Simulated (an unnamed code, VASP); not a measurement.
Two plane-wave programs on MgO

INCAR

```
SYSTEM = MgO
PREC     = Accurate       ! precision mode
ENCUT    = 840            ! plane-wave cutoff, eV
EDIFF    = 1E-6           ! SCF threshold, eV
ISMEAR   = 0              ! smearing method
SIGMA    = 0.1            ! smearing width, eV
LREAL    = .FALSE.        ! projectors in reciprocal space
LASPH    = .TRUE.         ! aspherical terms in the spheres
NELM     = 200            ! most SCF steps
ALGO     = Normal         ! electronic algorithm
ISIF     = 2              ! what is computed and relaxed
LWAVE    = .FALSE.        ! write WAVECAR
LCHARG   = .FALSE.        ! write CHGCAR
LDAU     = .TRUE.         ! DFT+U
LDAUTYPE = 2            
LDAUL    = -1 1           ! shell
LDAUU    = 0 8.2          ! U, eV
LDAUJ    = 0 0          
LDAUPRINT= 1            
GGA      = PE             ! functional
IVDW     = 12             ! dispersion correction
NBANDS   = 15             ! bands
GGA_COMPAT= .FALSE.
```

Contents of KPOINTS:

```
regular mesh
0
G
  6 6 6
  0 0 0
```

Contents of POSCAR:

```
MgO
1.0
    2.9380209034      0.0000000000      0.0000000000
   -1.4690104517      2.5444007392      0.0000000000
    0.0000000000      0.0000000000      2.6796800000
Mg O
1 1
Direct
    0.0000000000      0.0000000000      0.0000000000
    0.3333333333      0.6666666667      0.5000000000
```

Input for the unnamed code:

```yaml
crystal:
  lattice:
    - [2.9380209034, 0.0, 0.0]
    - [-1.4690104517, 2.5444007392, 0.0]
    - [0.0, 0.0, 2.67968]
  atoms:
    - { symbol: Mg, position: [0.0, 0.0, 0.0] }
    - { symbol: O, position: [0.3333333333, 0.6666666667, 0.5] }
basis:
  ecutwfc: 420
kpoints:
  mp_grid: { grid: [6, 6, 6] }
hamiltonian:
  xc: pbe
  hubbard:
    sites: [{ species: O, l: p, u_eff: 8.2 }]
    projectors: ortho-atomic
  dispersion: d3bj
scf:
  occupations: { method: gaussian, width: 0.1 }
  max_iter: 80
  convergence: { dr2_threshold: "1e-7 eV" }
output:
  forces: true
  stress: true
  eigenvalues: true
```

Alike in both runs: task single point; functional PBE; dispersion D3(BJ); k mesh 6 × 6 × 6; occupations gaussian, width 0.1 eV; no spin polarisation; Hubbard terms O p U = 8.2 eV.

```csv
,VASP,unnamed code
version,VASP 6.6.1,unnamed code
potentials or method,"VASP PAW PBE potentials, release 64 (Mg_sv, O)","scalar-relativistic, plane waves, PAW"
plane-wave cutoff (eV),840,420
valence electrons in the cell,16,16
```

```csv
,VASP,unnamed code,unnamed code less VASP
gap on the k mesh at the Fermi level (eV),3.43,5.97,+2.540
least direct gap on the mesh (eV),3.81,6.40,+2.586
pressure (GPa),-8.3,-13.1,-4.79
"traceless stress, the component that is largest in VASP (GPa)",-0.66,-1.95,-1.290
```

The programs project onto different local orbitals, so the same U acts differently, and such runs can settle in different states. The unnamed code's warnings: stress scf threshold loose.

Run times:

|  | unnamed code | VASP |
| --- | --- | --- |
| wall time | 3.6 s | not given |
| run on | 1 thread | 1 core |
| processor | not recorded | Intel Xeon Platinum 8259CL (Skylake/Cascade Lake) |
| launch command | `dft run input.yaml --threads 1 --pin off --max-ram 1331MiB --backend cpu --events-out ev --progress --plain --runs-dir out` | `mpirun -np 1 vasp_std > vasp.out` |

Each run was timed once on a shared host, so it is rough. A time includes anything else that the run computed. The unnamed code was a development build.
